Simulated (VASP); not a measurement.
# YGa11O17 (a cell with a defect) in VASP: notebook

Runs on YGa11O17 (a cell with a defect). Level: PBE. Tasks: single point.

Program: VASP 6.6.1. These are calculated values, not measurements. Logs are shortened: lines on timing, memory, paths and dates and some standing lists are left out, and cuts for length are marked.

## 1. The cell of the first run

The cell holds a defect, 29 atoms: a = 9.250 Å, b = 5.877 Å, c = 6.416 Å, α = 103.29°, β = 103.90°, γ = 90.00°.

## 2. Single point, PBE

INCAR reads:

```
PREC = Accurate
ENCUT = 520
EDIFF = 1E-6
ISMEAR = -1
SIGMA = 0.01
LREAL = False
LASPH = True
NELM = 120
ALGO = Normal
ISIF = 2
LWAVE = False
LCHARG = False
GGA = PE
NBANDS = 148
NELECT = 254.0
GGA_COMPAT = False
```

KPOINTS reads:

```
regular mesh
0
Gamma
  1 1 1
```

POSCAR reads:

```
YGa11O17
1.0
    0.0000000000      9.2496621800      0.0000000000
   -1.3977182400      0.0000000000      5.7085775500
    6.2279771500     -1.5416103600      0.0067278600
Ga O Y
11 17 1
Direct
    0.1104067136      0.6724755246      0.6611786151
    0.2111558788      0.3064189641      0.3004790047
    0.2943025119      0.1955429744      0.8150832702
    0.0341799195      0.7869379159      0.1388079079
    0.5512307044      0.3271898437      0.3130867640
    0.6451472416      0.1917456647      0.8418729367
    0.3355828788      0.8283943982      0.3227380114
    0.7754613968      0.6656505208      0.6950770323
    0.8875791771      0.3271287543      0.2978862610
    0.9668060140      0.2089802522      0.7992175293
    0.7835845816      0.8466957166      0.3043821455
    0.1923559399      0.7327721583      0.0085180164
    0.1561162961      0.2299911373      0.9776893301
    0.2480309410      0.4078612970      0.6326166714
    0.0631530791      0.5726217465      0.3371582472
    0.0445819172      0.0972578434      0.3044145821
    0.2853793110      0.8943958296      0.6315598581
    0.4896490619      0.3272453045      0.9724937303
    0.6219396500      0.3965067041      0.6431065105
    0.3950793053      0.5509436998      0.3768157785
    0.3850358393      0.1014875995      0.2718796213
    0.6141499929      0.8822393055      0.7092161488
    0.8328443528      0.7347246260      0.0232606844
    0.8412352332      0.2645681924      0.9830698862
    0.9423745616      0.4490195747      0.6437316248
    0.7213625908      0.5762877341      0.3632326874
    0.7050426754      0.1162144592      0.2498190073
    0.9205730543      0.9025313640      0.6142692013
    0.4575945236      0.6406933205      0.7627230521
```

Potentials or basis: VASP PAW PBE potentials, release 64 (Ga_d, O, Y_sv).

The run is started by

```console
$ cat potpaw_PBE.64/Ga_d/POTCAR potpaw_PBE.64/O/POTCAR potpaw_PBE.64/Y_sv/POTCAR > POTCAR
$ mpirun -np 1 vasp_gam > vasp.out
```

OUTCAR:

```text
PREC = Accurate
   ENCUT = 520
   EDIFF = 1E-6
   ISMEAR = -1
   LREAL = False
   LASPH = True
   NELM = 120
   ISIF = 2
   GGA = PE
   NELECT = 254.0

 ion  position               nearest neighbor table
   1  0.110  0.672  0.661-  15 1.96  25 2.00  14 2.01  12 2.12  17 2.15  28 2.22  29 3.13
   2  0.211  0.306  0.300-  13 1.95  16 1.98  14 2.02  21 2.03  15 2.09  20 2.12  29 3.45
   3  0.294  0.196  0.815-  13 1.82  17 1.88  14 1.88  18 1.91  29 3.14  29 3.57
   4  0.034  0.787  0.139-  23 1.83  12 1.85  16 1.88  15 1.96   7 2.74  11 2.76
   5  0.551  0.327  0.313-  27 1.94  21 1.96  19 2.00  20 2.00  26 2.06  18 2.12  29 3.35
   6  0.645  0.192  0.842-  22 1.81  24 1.82  18 1.92  19 1.92  29 3.23  29 3.55
   7  0.336  0.828  0.323-  21 1.79  20 1.80  12 2.08  17 2.09   4 2.74  29 3.22
   8  0.775  0.666  0.695-  22 1.97  23 1.99  26 2.01  19 2.04  25 2.04  28 2.16  29 3.08
   9  0.888  0.327  0.298-  24 1.91  16 1.98  27 2.01  15 2.10  25 2.10  26 2.17
  10  0.967  0.209  0.799-  24 1.82  13 1.83  25 1.89  28 1.90
  11  0.784  0.847  0.304-  27 1.81  26 1.84  23 1.93  28 2.04   4 2.76
  12  0.192  0.733  0.009-   4 1.85   7 2.08   1 2.12
  13  0.156  0.230  0.978-   3 1.82  10 1.83   2 1.95
  14  0.248  0.408  0.633-   3 1.88   1 2.01   2 2.02  29 2.24
  15  0.063  0.573  0.337-   4 1.96   1 1.96   2 2.09   9 2.10
  16  0.045  0.097  0.304-   4 1.88   2 1.98   9 1.98
  17  0.285  0.894  0.632-   3 1.88   7 2.09   1 2.15  29 2.32
  18  0.490  0.327  0.972-   3 1.91   6 1.92   5 2.12  29 2.50
  19  0.622  0.397  0.643-   6 1.92   5 2.00   8 2.04  29 2.24
  20  0.395  0.551  0.377-   7 1.80   5 2.00   2 2.12  29 2.34
  21  0.385  0.101  0.272-   7 1.79   5 1.96   2 2.03
  22  0.614  0.882  0.709-   6 1.81   8 1.97  29 2.17
  23  0.833  0.735  0.023-   4 1.83  11 1.93   8 1.99
  24  0.841  0.265  0.983-   6 1.82  10 1.82   9 1.91
  25  0.942  0.449  0.644-  10 1.89   1 2.00   8 2.04   9 2.10
  26  0.721  0.576  0.363-  11 1.84   8 2.01   5 2.06   9 2.17
  27  0.705  0.116  0.250-  11 1.81   5 1.94   9 2.01
  28  0.921  0.903  0.614-  10 1.90  11 2.04   8 2.16   1 2.22
  29  0.458  0.641  0.763-  22 2.17  19 2.24  14 2.24  17 2.32  20 2.34  18 2.50   8 3.08   1 3.13
                             3 3.14   7 3.22   6 3.23   5 3.35   2 3.45   6 3.55   3 3.57

  LATTYP: Found a triclinic cell.
 ALAT       =     5.8771994966
 B/A-ratio  =     1.6412011407
 C/A-ratio  =     2.7541529852
 COS(alpha) =     0.0064926560
 COS(beta)  =     0.5439765005
 COS(gamma) =     0.7621873503

  Lattice vectors:

 A1 = (   1.3977182400,   0.0000000000,  -5.7085775500)
 A2 = (   7.6256953900,  -1.5416103600,  -5.7018496900)
 A3 = (  -9.6605178200,  -6.1664414600, -11.4306108200)

Analysis of symmetry for initial positions (statically):
=====================================================================
 Subroutine PRICEL returns:
[... 163 lines left out ...]
   PSTRESS=    0.0 pullay stress
   NELECT =     254.0000    total number of electrons
   NUPDOWN=      -1.0000    fix difference up-down
   EMIN   =  10.00;   EMAX   =-10.00  energy-range for DOS
   EFERMI =   0.00;   METHOD = LEGACY
   ISMEAR =    -1;   SIGMA  =   0.01  broadening in eV -4-tet -1-fermi 0-gaus
   EFERMI_NEDOS =   21; number of points for ismear=-14 and -15
   IALGO  =     38    algorithm
   IMIX   =      4    mixing-type and parameters
     AMIX     =   0.40;   BMIX     =  1.00
     AMIX_MAG =   1.60;   BMIX_MAG =  1.00
  volume/ion in A,a.u.               =      11.34        76.54
  Fermi-wavevector in a.u.,A,eV,Ry     =   1.501922  2.838222 30.691630  2.255771
  Thomas-Fermi vector in A             =   2.613230
   LORBIT       =      0    0 simple, 1 ext, 2 COOP (PROOUT), +10 PAW based schemes
   GGA     = PE    functional components
   LHFCALC =     F    Hartree Fock is set to
   AEXX    =    0.0000 exact exchange contribution
   IVDW    =     0    specifies the selected vdW correction
   LEPSILON=     F    determine dielectric tensor
   LRPA    =     F    only Hartree local field effects (RPA)
 non-spin polarized calculation
  energy-cutoff  :      520.00
  volume of cell :      328.94
 maximum number of plane-waves:      4413
 NGX is ok and might be reduce to    70
   NGX = 35   NGY = 21   NGZ = 23

 number of electron     254.0000000 magnetization

 Free energy of the ion-electron system (eV)
  ---------------------------------------------------
  ext. energy  EPLUGINS =         0.00000000
  ---------------------------------------------------
  free energy    TOTEN  =      -183.41779738 eV

  energy without entropy =     -183.41779738  energy(sigma->0) =     -183.41779738

 E-fermi :   3.9499     XC(G=0): -11.1509

 val. band max:        3.6828808913   @ k =   0.0000   0.0000   0.0000
 cond. band min:       5.0736902518   @ k =   0.0000   0.0000   0.0000
 fundamental gap:      1.3908093605
 Fermi energy:         3.9499396900

 k-point     1 :       0.0000    0.0000    0.0000
  band No.  band energies     occupation
      1     -36.8191      2.00000
      2     -17.3690      2.00000
      3     -17.2114      2.00000
      4     -17.1625      2.00000
      5     -15.1062      2.00000
      6     -14.4920      2.00000
[... 131 lines left out ...]
    138       9.8476      0.00000
    139      10.1017      0.00000
 [bands above 139 left out]

------------------------ aborting loop because EDIFF is reached ----------------------------------------

  FORCE on cell =-STRESS in cart. coord.  units (eV):
  Direction    XX          YY          ZZ          XY          YZ          ZX
  --------------------------------------------------------------------------------------
  -------------------------------------------------------------------------------------
  Total      -24.5833291     -8.9598651     -3.6031109      1.5275720      2.3551957     -6.0042222
  in kB     -119.7390026    -43.6411725    -17.5498159      7.4404058     11.4715456    -29.2450046
  external PRESSURE =     -60.3099970 kB  Pullay stress =       0.0000000 kB

 VOLUME and BASIS-vectors are now :
 -----------------------------------------------------------------------------
  energy-cutoff  :      520.00
  volume of cell :      328.94
      direct lattice vectors                 reciprocal lattice vectors
     0.000000000  9.249662180  0.000000000     0.026753887  0.108112056  0.006550563
    -1.397718240  0.000000000  5.708577550    -0.000189185  0.000000000  0.175128666
     6.227977150 -1.541610360  0.006727860     0.160523321  0.000000000  0.039303377

 POSITION                                       TOTAL-FORCE (eV/Angst)
 -----------------------------------------------------------------------------------
      3.17787      0.00195      3.84333         0.018945      0.004615      0.039582
      1.44309      1.48990      1.75124         0.000901      0.008320      0.000469
      4.80301      1.46566      1.12176         0.002510     -0.006990     -0.001640
     -0.23543      0.10216      4.49323         0.013203     -0.005475      0.001653
      1.49258      4.61604      1.86990        -0.012219      0.000003     -0.001586
      4.97516      4.66955      1.10026         0.004553      0.010528     -0.018157
[... 21 lines left out ...]
      2.56417      7.56803      5.15630         0.001320      0.012365     -0.004881
      3.85471      3.05677      3.66258         0.012649     -0.002660      0.013871
 -----------------------------------------------------------------------------------
    total drift:                                0.004528      0.001394      0.000902

  FREE ENERGIE OF THE ION-ELECTRON SYSTEM (eV)
  ---------------------------------------------------
  free  energy   TOTEN  =      -183.4177973765 eV

  energy  without entropy=     -183.4177973765  energy(sigma->0) =     -183.41779738
```

stdout:

```text
POSCAR found type information on POSCAR GaO Y
 POSCAR found :  3 types and      29 ions
 scaLAPACK will be used
 -----------------------------------------------------------------------------
|                                                                             |
|                                                                             |
|     You have a (more or less) 'large supercell' and for larger cells it     |
|     might be more efficient to use real-space projection operators.         |
|     Therefore, try LREAL= Auto in the INCAR file.                           |
|     Mind: For very accurate calculation, you might also keep the            |
|     reciprocal projection scheme (i.e. LREAL=.FALSE.).                      |
|                                                                             |
 -----------------------------------------------------------------------------

 LDA part: xc-table for (Slater+PW92), standard interpolation
 POSCAR, INCAR and KPOINTS ok, starting setup
 FFT: planning ... GRIDC
 FFT: planning ... GRID_SOFT
 FFT: planning ... GRID
 WAVECAR not read
 entering main loop
 the old and the new charge density differ
 old charge density:   256.00000 new  254.00000
    0.443E+01
```

Run time: 3.6 min. Hardware: 1 thread of Intel Xeon 8481C, shared host; peak memory 0.39 GiB.

Results:

```
Free energy   : -183.4178 eV
Largest force : 0.051 eV/Å
```

Forces on the atoms (eV/Å):
```
Ga   0.019  0.005  0.040
Ga   0.001  0.008  0.000
Ga   0.003 -0.007 -0.002
Ga   0.013 -0.005  0.002
Ga  -0.012  0.000 -0.002
Ga   0.005  0.011 -0.018
Ga   0.001  0.018  0.010
Ga   0.024 -0.001  0.009
Ga  -0.002 -0.009  0.012
Ga   0.008 -0.007  0.010
Ga  -0.013 -0.011  0.008
O   -0.033  0.036 -0.012
O    0.005  0.004 -0.006
O    0.007  0.013 -0.001
O   -0.019  0.006  0.016
O    0.020 -0.002 -0.023
O    0.001  0.014 -0.015
O    0.012 -0.004  0.024
O    0.013 -0.018 -0.005
O    0.009 -0.006  0.008
O   -0.008  0.009 -0.015
O   -0.010 -0.027 -0.002
O   -0.025 -0.018 -0.013
O   -0.003  0.011  0.008
O    0.003 -0.011 -0.018
O   -0.018 -0.005 -0.010
O   -0.013 -0.015 -0.013
O    0.001  0.012 -0.005
Y    0.013 -0.003  0.014
```

Levels at points of the mesh, in eV from the Fermi level:
```tsv
k point	band 123	band 124	band 125	band 126	band 127	band 128	band 129	band 130	band 131	band 132
(0.00, 0.00, 0.00)	-1.02	-0.95	-0.61	-0.35	-0.27	1.12	3.71	4.11	4.76	4.81
```

Caveat: the k points lie up to 1.10 Å⁻¹ apart, too coarse for converged energies, forces and pressures; the cell carries a net charge on a neutralising background, which shifts energy and pressure; the cell is charged against a uniform background, so pressure and absolute levels hang on convention.

## 3. Single point, PBE

INCAR reads:

```
PREC     = Accurate       # precision mode
ENCUT    = 520            # plane-wave cutoff, eV
EDIFF    = 1E-6           # SCF threshold, eV
ISMEAR   = -1             # smearing method
SIGMA    = 0.01           # smearing width, eV
LREAL    = F              # projectors in reciprocal space
LASPH    = T              # aspherical terms in the spheres
NELM     = 120            # most SCF steps
ALGO     = Normal         # electronic algorithm
ISIF     = 2              # what is computed and relaxed
LWAVE    = F              # write WAVECAR
LCHARG   = F              # write CHGCAR
GGA      = PE             # functional
NBANDS   = 148            # bands
GGA_COMPAT= F
```

KPOINTS is that of step 2.

POSCAR reads:

```
YGa11O17
1.0
    0.0000000000      9.2496621800      0.0000000000
   -1.3977182400      0.0000000000      5.7085775500
    6.2279771500     -1.5416103600      0.0067278600
Ga O Y
11 17 1
Direct
    0.1096694813      0.6841025802      0.6870488686
    0.2122267286      0.3021138277      0.3144812449
    0.2978609957      0.2097576868      0.8325051650
    0.0273216484      0.7841314772      0.1725144204
    0.5529964481      0.3224841620      0.3109685454
    0.6482472455      0.2087077136      0.8324833976
    0.3810861466      0.7929452513      0.1702681329
    0.7867960379      0.6819842875      0.6887489750
    0.8866582698      0.3159448405      0.3173930827
    0.9715439726      0.2078125134      0.8242073175
    0.6774883308      0.7921867365      0.1765168408
    0.1753650605      0.7343351148      0.0120468625
    0.1621367652      0.2661541908      1.0009366472
    0.2560954975      0.4096308110      0.6399878099
    0.0618204896      0.5716470565      0.3593188388
    0.0461643879      0.0980791872      0.3115929976
    0.2753955188      0.9005644390      0.7012722169
    0.4974808669      0.3096994725      0.9795899141
    0.6244953155      0.4086623283      0.6399371247
    0.3977090694      0.5686632394      0.3458451966
    0.3856497168      0.1117083516      0.3010187346
    0.6260302196      0.9007523670      0.6959508535
    0.8262253418      0.7345088543      0.0122244223
    0.8401870151      0.2729855093      1.0001768914
    0.9405890844      0.4275198091      0.6456756565
    0.7285805651      0.5769448629      0.3608143229
    0.7094490774      0.1127855562      0.2792724487
    0.9491850851      0.8931391826      0.6954237021
    0.4511859451      0.6630679389      0.7011516015
```

Potentials or basis: VASP PAW PBE potentials, release 64 (Ga_d, O, Y_sv).

The run is started by

```console
$ cat potpaw_PBE.64/Ga_d/POTCAR potpaw_PBE.64/O/POTCAR potpaw_PBE.64/Y_sv/POTCAR > POTCAR
$ mpirun -np 1 vasp_gam > vasp.out
```

Wall time 4.1 min (1 thread of Intel Xeon 8481C, shared host); peak memory 0.37 GiB.

Results (log left out):

```
Free energy   : -174.7418 eV
Pressure      : 6.9 GPa
Largest force : 0.049 eV/Å
```

Forces in eV/Å, atoms in the order of the input:
```
Ga   0.005  0.014 -0.002
Ga  -0.007  0.003  0.008
Ga  -0.008 -0.008 -0.010
Ga   0.012  0.001  0.006
Ga   0.002 -0.003 -0.001
Ga   0.004  0.004 -0.019
Ga  -0.018  0.044 -0.001
Ga   0.008 -0.011  0.000
Ga  -0.006  0.007 -0.004
Ga  -0.005  0.001 -0.007
Ga  -0.018 -0.046  0.004
O   -0.005  0.008 -0.006
O    0.008  0.006  0.010
O    0.009  0.017  0.017
O   -0.007  0.002  0.001
O    0.013 -0.006 -0.021
O    0.000  0.042 -0.006
O    0.004  0.007  0.025
O    0.000 -0.012  0.017
O    0.025 -0.009  0.007
O    0.007  0.008 -0.017
O   -0.012 -0.039 -0.011
O   -0.012 -0.013 -0.016
O    0.007 -0.004  0.009
O    0.008  0.002 -0.006
O   -0.011 -0.001  0.002
O    0.005 -0.005 -0.017
O   -0.011 -0.007  0.024
Y    0.003 -0.001  0.014
```

Stress tensor (GPa, compression positive):
```
 5.49 -0.33 -0.50
-0.33  5.30 -0.06
-0.50 -0.06  9.90
```

Levels at points of the mesh, in eV from the Fermi level:
```
           k point  band 124  band 125  band 126  band 127  band 128  band 129  band 130  band 131  band 132  band 133
(0.00, 0.00, 0.00)     -0.89     -0.78     -0.45     -0.42     -0.33      2.54      3.26      4.60      4.96      5.20
```

Caveat: the k points lie up to 1.10 Å⁻¹ apart, too coarse for converged energies, forces and pressures.

## 4. Single point, PBE

INCAR reads:

```
SYSTEM = YGa11O17
  PREC = Accurate
  ENCUT = 520
  EDIFF = 1E-6
  ISMEAR = -1
  SIGMA = 0.01
  LREAL = .False.
  LASPH = .True.
  NELM = 120
  ALGO = Normal
  ISIF = 2
  LWAVE = .False.
  LCHARG = .True.
  GGA = PE
  LELF = .True.
  LVHAR = .True.
  NBANDS = 148
  GGA_COMPAT = .False.
```

KPOINTS reads:

```
Automatic mesh
0
Gamma
  1 1 1
  0 0 0
```

POSCAR reads:

```
YGa11O17
1.0
    0.0000000000      9.2496621800      0.0000000000
   -1.3977182400      0.0000000000      5.7085775500
    6.2279771500     -1.5416103600      0.0067278600
Ga O Y
11 17 1
Direct
    0.1026458665      0.6628592179      0.6856191532
    0.2060586990      0.3072105663      0.3091114122
    0.3013396429      0.1551293626      0.7944581395
    0.0157918613      0.7882919176      0.1739715746
    0.5439834833      0.3172925391      0.2907216141
    0.6502041019      0.1984910229      0.8202612823
    0.3494611278      0.8081070024      0.1988014515
    0.7833598761      0.6810601556      0.6769292983
    0.8818568223      0.3173318824      0.3093613727
    0.9803601090      0.2009712363      0.8201883276
    0.6878832271      0.8032108344      0.1823258831
    0.1595804831      0.7407196633      0.0120929127
    0.1737588829      0.2409860362      0.9908833044
    0.2474419002      0.4196386631      0.6480736066
    0.0620549240      0.5701615278      0.3528168319
    0.0406706043      0.1003940413      0.3185009410
    0.4876362195      0.8217271089      1.0407579881
    0.4986128218      0.3081813058      0.9613928388
    0.6277018723      0.4051011189      0.6279630013
    0.3911178468      0.5594721129      0.3310200611
    0.3779581576      0.1207651219      0.3513652284
    0.6191013084      0.8923574518      0.6770776747
    0.8209786522      0.7332750416      0.0011236234
    0.8436210143      0.2623844172      0.9899443009
    0.9373578242      0.4244519469      0.6427222085
    0.7293686554      0.5804075314      0.3504229609
    0.7089601875      0.1213496635      0.2795889574
    0.9505001618      0.8869776626      0.6784070904
    0.4567566606      0.6335673293      0.7040526172
```

The run is started by

```console
$ cat potpaw_PBE.64/Ga_d/POTCAR potpaw_PBE.64/O/POTCAR potpaw_PBE.64/Y_sv/POTCAR > POTCAR
$ mpirun -np 1 vasp_gam > vasp.out
```

Run time: 1.9 min. Hardware: 1 thread of Intel Xeon (Emerald Rapids), shared host; peak memory 0.39 GiB.

Results (log left out):

| Item | Value |
| --- | --- |
| Free energy | -174.5032 eV |
| Pressure | 7.6 GPa |
| Largest force | 0.532 eV/Å |

Forces on the atoms (eV/Å):
```
Ga  -0.027  0.055  0.100
Ga  -0.073  0.057  0.066
Ga  -0.155 -0.072 -0.118
Ga  -0.037  0.015  0.060
Ga  -0.016 -0.018 -0.037
Ga  -0.005 -0.026 -0.024
Ga   0.072 -0.013 -0.042
Ga   0.010 -0.024 -0.018
Ga  -0.010  0.020  0.041
Ga  -0.037 -0.037  0.035
Ga   0.057  0.042  0.065
O   -0.044  0.041  0.038
O   -0.042 -0.002  0.029
O   -0.030  0.010  0.042
O   -0.062 -0.031  0.030
O   -0.010  0.056  0.030
O    0.353  0.306 -0.256
O    0.018 -0.092 -0.122
O    0.025 -0.050  0.026
O    0.068 -0.142 -0.064
O   -0.042  0.039 -0.007
O   -0.037 -0.070 -0.021
O   -0.019  0.014  0.014
O   -0.011 -0.026  0.017
O   -0.005 -0.002  0.030
O   -0.032 -0.063  0.010
O    0.080  0.067  0.030
O   -0.041 -0.038  0.041
Y    0.052 -0.015  0.005
```

Stress tensor (GPa, compression positive):
```
 5.07  0.09  0.56
 0.09  8.35 -0.29
 0.56 -0.29  9.28
```

Levels at points of the mesh, in eV from the Fermi level:
| k point | band 126 | band 127 | band 128 | band 129 | band 130 | band 131 |
| --- | --- | --- | --- | --- | --- | --- |
| (0.00, 0.00, 0.00) | -0.88 | -0.75 | -0.36 | 2.40 | 3.63 | 4.19 |

Caveat: the k points lie up to 1.10 Å⁻¹ apart, too coarse for converged energies, forces and pressures.

(Part 1 of 2 ends here.)
